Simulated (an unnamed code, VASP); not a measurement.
## One calculation of Al, two programs

```
Al
1.0
     8.10000    0.00000    0.00000
     0.00000    8.10000    0.00000
     0.00000    0.00000    8.10000
Al
33
Direct
  0.50142 0.00007 0.99497
  0.75336 0.25423 0.00409
  0.73634 0.00024 0.25002
  0.99940 0.00023 0.98541
  0.24822 0.25132 0.00117
  0.49780 0.50015 0.98517
  0.75349 0.74597 0.00422
  0.26526 0.00024 0.25002
  0.49780 0.23532 0.25002
  0.68466 0.50002 0.24984
  0.50141 0.00007 0.50495
  0.75353 0.25440 0.49580
  0.74555 0.00007 0.74991
  0.00262 0.50001 0.94341
  0.24809 0.74888 0.00130
  0.00262 0.19347 0.24984
  0.29943 0.50001 0.24984
  0.49780 0.76488 0.25002
  0.99940 0.00023 0.51448
  0.24806 0.25148 0.49871
  0.49780 0.50015 0.51472
  0.75366 0.74580 0.49567
  0.25542 0.00007 0.74991
  0.50142 0.24512 0.74991
  0.73633 0.50016 0.75012
  0.00262 0.80752 0.24984
  0.00262 0.50001 0.55747
  0.24793 0.74872 0.49858
  0.99941 0.23556 0.75011
  0.26527 0.50016 0.75011
  0.50141 0.75510 0.74991
  0.99940 0.76463 0.75011
  0.98920 0.50060 0.25061
```

Alike in both runs: functional PBE; dispersion D3(BJ); k mesh 3 × 3 × 3; occupations gaussian, width 0.05 eV; no spin polarisation.

The unnamed code relaxed the structure, and its values are those at the end. VASP's run is a single point on that final structure, the one shown.

```csv
,VASP,unnamed code
version,VASP 6.6.1,unnamed code
potentials or method,"VASP PAW PBE potentials, release 64 (Al)","scalar-relativistic, plane waves, PAW"
plane-wave cutoff (eV),520,420
valence electrons in the cell,99,99
```

```tsv
	VASP	unnamed code	unnamed code less VASP
rms of the force components (eV/Å)	0.004	0.004	-0.0002
```

How long it took:

|  | unnamed code | VASP |
| --- | --- | --- |
| wall time | 39 s | not given |
| run on | 4 threads | 1 core |
| processor | Intel Xeon Platinum 8488C (Sapphire Rapids) | Intel Xeon 6975P-C (Granite Rapids) |
| launch command | `dft run input.yaml --threads 4 --pin off --max-ram 10240MiB --backend cpu --events-out ev --progress --plain --runs-dir out` | `mpirun -np 1 vasp_std > vasp.out` |

Each run was timed once on a host shared with other jobs, which can slow it. The unnamed code's time covers its whole relaxation, of 6 steps. The unnamed code was a development build.
